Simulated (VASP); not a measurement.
The system is MoS2.

```
Mo S
1.0
     1.58000    0.91221    6.15000
    -1.58000    0.91221    6.15000
     0.00000   -1.82443    6.15000
Mo S
1 2
Direct
  0.00000 0.00000 0.00000
  0.41700 0.41700 0.41700
  0.25000 0.25000 0.25000
```

| Property | Result |
| --- | --- |
| Program | VASP 6.6.1 |
| Task | relaxation of cell and atoms |
| Functional | revPBE |
| Dispersion | D3(BJ) |
| Potentials or basis | VASP PAW PBE potentials, release 64 (Mo_sv, S) |
| Cutoff | 600 eV |
| k mesh | 10 × 10 × 10 |
| Occupations | fermi-dirac, width 0.05 eV |
| Spin | no spin polarisation |

At the start: pressure -0.7 GPa; volume 17.73 Å³/atom.

Q: Where does the relaxation end?

A: Over 18 steps the energy falls by 21.4 meV/atom and the volume is 16.40 Å³/atom (-7.5 %); space group R3m (No. 160, to 0.1 Å) before and after.

Step by step:
| step | energy change (eV) | largest force (eV/Å) | pressure (GPa) | volume (Å³) |
| --- | --- | --- | --- | --- |
| 1 | 0.0000 | 0.5567 | -0.72 | 53.18 |
| 2 | -0.0179 | 0.1121 | -1.61 | 52.57 |
| 3 | -0.0179 | 0.1120 | -1.61 | 52.57 |
| 4 | -0.0267 | 0.3211 | 1.84 | 50.88 |
| 5 | -0.0271 | 0.2691 | 1.22 | 51.16 |
| 6 | -0.0385 | 0.2607 | 1.07 | 50.72 |
| 7 | -0.0593 | 0.2954 | 0.95 | 49.36 |
| 8 | -0.0606 | 0.3808 | 1.00 | 48.80 |
| 9 | -0.0586 | 0.4102 | -1.45 | 49.25 |
| 10 | -0.0636 | 0.1023 | -0.10 | 48.99 |
| 11 | -0.0637 | 0.0484 | 0.43 | 48.94 |
| 12 | -0.0638 | 0.0207 | 0.22 | 48.96 |
| 13 | -0.0639 | 0.0265 | -0.01 | 49.07 |
| 14 | -0.0639 | 0.0272 | -0.04 | 49.08 |
| 15 | -0.0640 | 0.0126 | 0.00 | 49.11 |
| 16 | -0.0640 | 0.0350 | 0.03 | 49.13 |
| 17 | -0.0641 | 0.0234 | 0.02 | 49.16 |
| 18 | -0.0641 | 0.0034 | -0.01 | 49.20 |

Final structure:
```cif
data_structure
_symmetry_space_group_name_H-M 'P 1'
_symmetry_Int_Tables_number 1
_cell_length_a 6.0639
_cell_length_b 6.0639
_cell_length_c 6.0639
_cell_angle_alpha 29.942
_cell_angle_beta 29.942
_cell_angle_gamma 29.942
_cell_volume 49.20
loop_
_atom_site_label
_atom_site_type_symbol
_atom_site_fract_x
_atom_site_fract_y
_atom_site_fract_z
_atom_site_occupancy
Mo1 Mo 0.00005 0.00005 0.00005 1
S1 S 0.42356 0.42356 0.42356 1
S2 S 0.24339 0.24339 0.24339 1
```

Caveat: the PAW data sets were made with another functional, which shifts forces and pressure a little.

The revPBE+D3(BJ) cell relaxation behind this (3 atoms in its input) took 82 min of wall time on one MPI rank of AMD EPYC 7R13 (Zen 3). Launch command: `mpirun -np 1 vasp_std > vasp.out`. The host was shared with other jobs.
